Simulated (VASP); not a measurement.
# Mg2Si (Fm-3m) in VASP: a series of runs, part 2 of 2

VASP 6.6.1. The steps go on from the part before.

## 3. Single point, PBE (21.53 Å³/atom)

This run uses another cell than the first one, of 21.53 Å³/atom.

The input, INCAR:

```
PREC = Accurate
ENCUT = 600
EDIFF = 1E-6
ISMEAR = -1
SIGMA = 0.05
LREAL = False
LASPH = True
NELM = 120
ALGO = Normal
ISIF = 2
LWAVE = False
LCHARG = True
GGA = PE
LELF = True
LVHAR = True
NBANDS = 11
GGA_COMPAT = False
```

The input, KPOINTS:

```
Automatic mesh
0
Gamma
  9 9 9
```

The input, POSCAR:

```
Mg2Si
1.0
    0.0000000000      3.1843143014      3.1843143014
    3.1843143014      0.0000000000      3.1843143014
    3.1843143014      3.1843143014      0.0000000000
Mg Si
2 1
Direct
    0.2500000000      0.2500000000      0.2500000000
    0.7500000000      0.7500000000      0.7500000000
    0.0000000000      0.0000000000      0.0000000000
```

Potentials or basis: VASP PAW PBE potentials, release 64 (Mg, Si).

Command:

```
$ cat potpaw_PBE.64/Mg/POTCAR potpaw_PBE.64/Si/POTCAR > POTCAR
$ mpirun -np 1 vasp_std > vasp.out
```

OUTCAR:

```text
PREC = Accurate
   ENCUT = 600
   EDIFF = 1E-6
   ISMEAR = -1
   LREAL = False
   LASPH = True
   NELM = 120
   ISIF = 2
   GGA = PE

 ion  position               nearest neighbor table
   1  0.250  0.250  0.250-   3 2.76   3 2.76   3 2.76   3 2.76   2 3.18   2 3.18   2 3.18   2 3.18
                             2 3.18   2 3.18
   2  0.750  0.750  0.750-   3 2.76   3 2.76   3 2.76   3 2.76   1 3.18   1 3.18   1 3.18   1 3.18
                             1 3.18   1 3.18
   3  0.000  0.000  0.000-   2 2.76   2 2.76   2 2.76   1 2.76   2 2.76   1 2.76   1 2.76   1 2.76

  LATTYP: Found a face centered cubic cell.
 ALAT       =     6.3686286028

  Lattice vectors:

 A1 = (   0.0000000000,   3.1843143014,   3.1843143014)
 A2 = (   3.1843143014,   0.0000000000,   3.1843143014)
 A3 = (   3.1843143014,   3.1843143014,   0.0000000000)

Analysis of symmetry for initial positions (statically):
=====================================================================
 Subroutine PRICEL returns:
 Original cell was already a primitive cell.

 Routine SETGRP: Setting up the symmetry group for a
 face centered cubic supercell.

 Subroutine GETGRP returns: Found 48 space group operations
 (whereof 48 operations were pure point group operations)
 out of a pool of 48 trial point group operations.

The static configuration has the point symmetry O_h .

Analysis of symmetry for dynamics (positions and initial velocities):
=====================================================================
 Subroutine PRICEL returns:
 Original cell was already a primitive cell.

 Routine SETGRP: Setting up the symmetry group for a
 face centered cubic supercell.

 Subroutine GETGRP returns: Found 48 space group operations
 (whereof 48 operations were pure point group operations)
 out of a pool of 48 trial point group operations.

The dynamic configuration has the point symmetry O_h .

 Subroutine INISYM returns: Found 48 space group operations
 (whereof 48 operations are pure point group operations),
 and found     1 'primitive' translations

----------------------------------------------------------------------------------------

                                     Primitive cell

  volume of cell :      64.5770

  direct lattice vectors                    reciprocal lattice vectors
     0.000000000  3.184314301  3.184314301    -0.157019676  0.157019676  0.157019676
     3.184314301  0.000000000  3.184314301     0.157019676 -0.157019676  0.157019676
     3.184314301  3.184314301  0.000000000     0.157019676  0.157019676 -0.157019676

  length of vectors
     4.503300472  4.503300472  4.503300472     0.271966057  0.271966057  0.271966057

  position of ions in fractional coordinates (direct lattice)
     0.250000000  0.250000000  0.250000000
     0.750000000  0.750000000  0.750000000
     0.000000000  0.000000000  0.000000000

  ion indices of the primitive-cell ions
   primitive index   ion index
                 1           1
                 2           2
                 3           3

----------------------------------------------------------------------------------------

 KPOINTS: Automatic mesh

Automatic generation of k-mesh.
 Grid dimensions read from file:
 generate k-points for:    9    9    9

 Generating k-lattice:

[... 43 lines left out ...]
   k-points           NKPTS =     35   k-points in BZ     NKDIM =     35   number of bands    NBANDS=     11
   number of dos      NEDOS =    301   number of ions     NIONS =      3
   total plane-waves  NPLWV =  46656
   dimension x,y,z NGX =    36 NGY =   36 NGZ =   36
   dimension x,y,z NGXF=    72 NGYF=   72 NGZF=   72
   ions per type =               2   1
   NGX,Y,Z   is equivalent  to a cutoff of  13.29, 13.29, 13.29 a.u.
   NGXF,Y,Z  is equivalent  to a cutoff of  26.58, 26.58, 26.58 a.u.
 SYSTEM =  unknown system
   PREC   = accura    normal or accurate (medium, high low for compatibility)
   ISTART =      0    job   : 0-new  1-cont  2-samecut
   ICHARG =      2    charge: 1-file 2-atom 10-const
   ISPIN  =      1    spin polarized calculation?
   LNONCOLLINEAR =      F non collinear calculations
   LSORBIT =      F    spin-orbit coupling
   LASPH  =      T    aspherical Exc in radial PAW
   ENCUT  =  600.0 eV  44.10 Ry    6.64 a.u.   8.99  8.99  8.99*2*pi/ulx,y,z
   NELM   =    120;   NELMIN=  2; NELMDL= -5     # of ELM steps
   EDIFF  = 0.1E-05   stopping-criterion for ELM
   LREAL  =      F    real-space projection
   EDIFFG = 0.1E-04   stopping-criterion for IOM
   NSW    =      0    number of steps for IOM
   IBRION =     -1    ionic relax: 0-MD 1-quasi-New 2-CG
   NFREE  =      0    steps in history (QN), initial steepest desc. (CG)
   ISIF   =      2    stress and relaxation
   ISYM   =      2    0-nonsym 1-usesym 2-fastsym
   POTIM  = 0.5000    time-step for ionic-motion
   TEBEG  =    0.0;   TEEND  =   0.0 temperature during run
   PSTRESS=    0.0 pullay stress
   NELECT =       8.0000    total number of electrons
   NUPDOWN=      -1.0000    fix difference up-down
   EMIN   =  10.00;   EMAX   =-10.00  energy-range for DOS
   EFERMI =   0.00;   METHOD = LEGACY
   ISMEAR =    -1;   SIGMA  =   0.05  broadening in eV -4-tet -1-fermi 0-gaus
   EFERMI_NEDOS =   21; number of points for ismear=-14 and -15
   IALGO  =     38    algorithm
   IMIX   =      4    mixing-type and parameters
     AMIX     =   0.40;   BMIX     =  1.00
     AMIX_MAG =   1.60;   BMIX_MAG =  1.00
  volume/ion in A,a.u.               =      21.53       145.26
  Fermi-wavevector in a.u.,A,eV,Ry     =   0.816104  1.542213  9.061833  0.666026
  Thomas-Fermi vector in A             =   1.926312
   LORBIT       =      0    0 simple, 1 ext, 2 COOP (PROOUT), +10 PAW based schemes
   GGA     = PE    functional components
   LHFCALC =     F    Hartree Fock is set to
   AEXX    =    0.0000 exact exchange contribution
   IVDW    =     0    specifies the selected vdW correction
   LEPSILON=     F    determine dielectric tensor
   LRPA    =     F    only Hartree local field effects (RPA)
 non-spin polarized calculation
  energy-cutoff  :      600.00
  volume of cell :       64.58
 maximum number of plane-waves:      2175
   NGX = 17   NGY = 17   NGZ = 17

 number of electron       8.0000000 magnetization

 Free energy of the ion-electron system (eV)
  ---------------------------------------------------
  ext. energy  EPLUGINS =         0.00000000
  ---------------------------------------------------
  free energy    TOTEN  =        -8.91626058 eV

  energy without entropy =       -8.91574574  energy(sigma->0) =       -8.91600316

 E-fermi :   3.6830     XC(G=0):  -8.7607

 val. band max:        3.5428263581   @ k =   0.0000   0.0000   0.0000
 cond. band min:       3.8405174840   @ k =   0.4444   0.4444   0.0000
 fundamental gap:      0.2976911259
 Fermi energy:         3.6830372750

 k-point     1 :       0.0000    0.0000    0.0000
  band No.  band energies     occupation
      1      -5.5314      2.00000
      2       3.5428      1.88581
      3       3.5428      1.88581
      4       3.5428      1.88581
      5       5.3700      0.00000
      6       6.1013      0.00000
      7       6.1013      0.00000
      8       6.1013      0.00000
      9       9.1800      0.00000
     10       9.1800      0.00000
     11       9.9444      0.00000
[... 309 lines left out ...]
 k-point    24 :       0.4444    0.4444    0.0000
  band No.  band energies     occupation
      1      -3.6891      2.00000
      2      -0.7072      2.00000
      3       1.6470      2.00000
      4       1.6470      2.00000
      5       3.8405      0.08221
      6       3.9846      0.00479
      7      10.8397      0.00000
      8      10.8397      0.00000
      9      11.9320      0.00000
     10      12.0145      0.00000
     11      12.5194      0.00000

 [... further k-points ...]

------------------------ aborting loop because EDIFF is reached ----------------------------------------

  FORCE on cell =-STRESS in cart. coord.  units (eV):
  Direction    XX          YY          ZZ          XY          YZ          ZX
  --------------------------------------------------------------------------------------
  -------------------------------------------------------------------------------------
  Total       -0.0912413     -0.0912413     -0.0912413      0.0000000     -0.0000000     -0.0000000
  in kB       -2.2637286     -2.2637286     -2.2637286      0.0000000     -0.0000000     -0.0000000
  external PRESSURE =      -2.2637286 kB  Pullay stress =       0.0000000 kB

 VOLUME and BASIS-vectors are now :
 -----------------------------------------------------------------------------
  energy-cutoff  :      600.00
  volume of cell :       64.58
      direct lattice vectors                 reciprocal lattice vectors
     0.000000000  3.184314301  3.184314301    -0.157019676  0.157019676  0.157019676
     3.184314301  0.000000000  3.184314301     0.157019676 -0.157019676  0.157019676
     3.184314301  3.184314301  0.000000000     0.157019676  0.157019676 -0.157019676

 POSITION                                       TOTAL-FORCE (eV/Angst)
 -----------------------------------------------------------------------------------
      1.59216      1.59216      1.59216        -0.000000     -0.000000     -0.000000
      4.77647      4.77647      4.77647         0.000000      0.000000      0.000000
      0.00000      0.00000      0.00000         0.000000     -0.000000     -0.000000
 -----------------------------------------------------------------------------------
    total drift:                               -0.000000     -0.000000     -0.000000

  FREE ENERGIE OF THE ION-ELECTRON SYSTEM (eV)
  ---------------------------------------------------
  free  energy   TOTEN  =        -8.9162605766 eV

  energy  without entropy=       -8.9157457360  energy(sigma->0) =       -8.91600316
```

stdout:

```text
POSCAR found type information on POSCAR MgSi
 POSCAR found :  2 types and       3 ions
 scaLAPACK will be used
 LDA part: xc-table for (Slater+PW92), standard interpolation
 POSCAR, INCAR and KPOINTS ok, starting setup
 FFT: planning ... GRIDC
 FFT: planning ... GRID_SOFT
 FFT: planning ... GRID
 WAVECAR not read
 entering main loop
```

Wall time 19 s (1 thread of Intel Xeon Platinum 8375C at 2.90GHz (Ice Lake), shared host); peak memory 0.21 GiB.

Results:

* Free energy: -8.9163 eV
* Pressure: -0.2 GPa
* Band gap on the k mesh: 0.30 eV (least direct gap 1.83 eV)

Caveat: semilocal functionals underestimate gaps, and a narrow one can read as zero; an odd mesh through Γ misses points on the zone boundary, where band edges can lie.
